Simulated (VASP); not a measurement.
Wanted: the native input for a VASP 6.6.1 run.

```
Task                   : single point
Functional             : PBE
Dispersion             : D3(BJ)
Potentials or basis    : VASP PAW PBE potentials, release 64 (H, C)
Cutoff                 : 600 eV
k mesh                 : 6 × 6 × 6
Occupations            : gaussian, width 0.1 eV
Spin                   : no spin polarisation
Dipole correction      : no
Further INCAR settings : ALGO = Normal; EDIFF = 1e-06; NBANDS = 12
```

The structure of H4C lies in POSCAR:

```
H4C
1.0
    2.7458818195      0.0000000000      0.0000000000
    0.0000000000      2.7458818195      0.0000000000
    0.0000000000      0.0000000000      2.7458818195
H C
4 1
Direct
    0.0000000000      0.5000000000      0.5000000000
    0.5000000000      0.5000000000      0.0000000000
    0.5000000000      0.0000000000      0.5000000000
    0.0000000000      0.0000000000      0.0000000000
    0.5000000000      0.5000000000      0.5000000000
```

The cell was generated, and may not be a known phase.

These files were run (other wordings do the same):

INCAR

```
SYSTEM = H4C
ALGO     = Normal         ! electronic algorithm
EDIFF    = 1E-6           ! SCF threshold, eV
ENCUT    = 600            ! plane-wave cutoff, eV
GGA      = PE             ! functional
GGA_COMPAT= .False.      
ISIF     = 2              ! what is computed and relaxed
ISMEAR   = 0              ! smearing method
IVDW     = 12             ! dispersion correction
LASPH    = .True.         ! aspherical terms in the spheres
LCHARG   = .False.        ! write CHGCAR
LREAL    = .False.        ! projectors in reciprocal space
LWAVE    = .False.        ! write WAVECAR
NBANDS   = 12             ! bands
NELM     = 120            ! most SCF steps
PREC     = Accurate       ! precision mode
SIGMA    = 0.1            ! smearing width, eV
```

KPOINTS

```
k-points
0
Gamma
  6 6 6
  0 0 0
```

Potentials or basis: VASP PAW PBE potentials, release 64 (H, C).

The run is started by

```sh
$ cat potpaw_PBE.64/H/POTCAR potpaw_PBE.64/C/POTCAR > POTCAR
$ mpirun -np 1 vasp_std > vasp.out
```

Results of the run:

```yaml
Pressure: -0.2 GPa
Band_gap_on_the_k_mesh: zero (bands 4 and 5 overlap by 1.99 eV)
Dispersion_energy_per_atom: -0.100 eV
```

Caveat: the k points lie up to 0.38 Å⁻¹ apart, too coarse for converged energies and pressures of a metal.

Run time: 7.7 s on 1 thread of Intel Xeon 8481C, with other jobs on the host, peak memory 0.15 GiB.
